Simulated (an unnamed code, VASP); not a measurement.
One calculation of TiAl2, two programs

```
CELL_PARAMETERS angstrom
1.82922 -5.65616 0.00000
1.82922 5.65616 0.00000
0.00000 0.00000 4.03329
ATOMIC_POSITIONS crystal
Ti 0.65606 0.34394 0.00000
Ti 0.34394 0.65606 0.00000
Al 0.00000 0.00000 0.00000
Al 0.82698 0.17302 0.50000
Al 0.17302 0.82698 0.50000
Al 0.50000 0.50000 0.50000
```

Change from the starting cell: volume 13.910 Å^3 an atom, stretch along c over the lengths across it, relative to the relaxed cell 1.0835.

Alike in both runs: task single point; functional LDA; k mesh 12 × 12 × 12; occupations gaussian, width 0.15 eV; no spin polarisation.

```csv
,VASP,unnamed code
version,VASP 6.6.1,unnamed code
potentials or method,"VASP PAW LDA potentials, release 64 (Ti_sv, Al)","scalar-relativistic, plane waves, PAW"
plane-wave cutoff (eV),520,520
valence electrons in the cell,36,36
```

VASP gave:

| Item | Value |
| --- | --- |
| gap on the k mesh at the Fermi level (eV) | none |
| pressure (GPa) | 13.0 |
| traceless stress, the component that is largest in VASP (GPa) | -9.94 |
| rms of the force components (eV/Å) | 0.182 |

Estimate the unnamed code's values.

gap on the k mesh at the Fermi level (eV): none; pressure (GPa): 12.7; traceless stress, the component that is largest in VASP (GPa): -9.93; rms of the force components (eV/Å): 0.178.

The unnamed code warns that its potentials were made for another functional, while VASP's fit it. LDA's correlation is that of Perdew and Zunger in VASP and of Perdew and Wang (1992) in the unnamed code. Atom by atom the forces differ by 0.004 eV/Å (rms over components). A gap of «none» marks a metal or a gap that the smearing closes.

Run times:

- unnamed code: 15 s of wall time on 4 threads of an Arm Neoverse V1, started by `dft run input.yaml --threads 4 --pin off --max-ram 8192MiB --backend cpu --events-out ev --progress --plain --runs-dir out`.

Each time is that of a single run on a host shared with other jobs, which can slow it. A run may also have computed things that aren't shown. The unnamed code was a development build.
